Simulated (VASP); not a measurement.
Input of a VASP 6.6.1 run:

File INCAR:

```
ALGO = Normal ; EDIFF = 1E-6
ENCUT = 520 ; GGA = RP
ISIF = 2 ; ISMEAR = -1
IVDW = 13 ; LASPH = T
LCHARG = T ; LELF = T
LREAL = F ; LVHAR = T
LWAVE = F ; NBANDS = 43
NELM = 100 ; PREC = Accurate
SIGMA = 0.05
```

Contents of KPOINTS:

```
k-points
0
Gamma
  7 7 4
```

POSCAR

```
Si2W
1.0
    4.5493884174      0.0000000000      0.0000000000
   -2.2746942087      3.9398859411      0.0000000000
    0.0000000000      0.0000000000      6.5644742155
W Si
3 6
Direct
    0.5000000000      0.0000000000      0.5000000000
    0.5000000000      0.5000000000      0.8333333333
    0.0000000000      0.5000000000      0.1666666667
    0.3269673148      0.1634836574      0.1666666667
    0.8365163426      0.1634836574      0.8333333333
    0.1634836574      0.3269673148      0.5000000000
    0.6730326852      0.8365163426      0.1666666667
    0.1634836574      0.8365163426      0.8333333333
    0.8365163426      0.6730326852      0.5000000000
```

Potentials or basis: VASP PAW PBE potentials, release 64 (W_sv, Si).

The run is started by

```sh
$ cat potpaw_PBE.64/W_sv/POTCAR potpaw_PBE.64/Si/POTCAR > POTCAR
$ mpirun -np 1 vasp_std > vasp.out
```

Question: What does it give for the band gap on the k mesh?

Answer: 0.24 eV (least direct gap 0.77 eV).

Question: What does it give for the largest force?

Answer: 0.013 eV/Å.

Forces in eV/Å, atoms in the order of the input:
```
W    0.000  0.000  0.000
W    0.000  0.000  0.000
W    0.000  0.000  0.000
Si  -0.011 -0.006  0.000
Si   0.011 -0.006  0.000
Si   0.000 -0.013  0.000
Si   0.011  0.006  0.000
Si  -0.011  0.006  0.000
Si   0.000  0.013  0.000
```

Caveat: the PAW data sets were made with another functional, which shifts forces and pressure a little; spin-orbit coupling is left out, which moves the levels of the heavy elements. A k mesh can miss the band edges.

Timing: the RPBE+D4 single point behind this (9 atoms in its input) took 57 s on one MPI rank of Intel Xeon 6975P-C (Granite Rapids). The host was shared, so the time is rough.
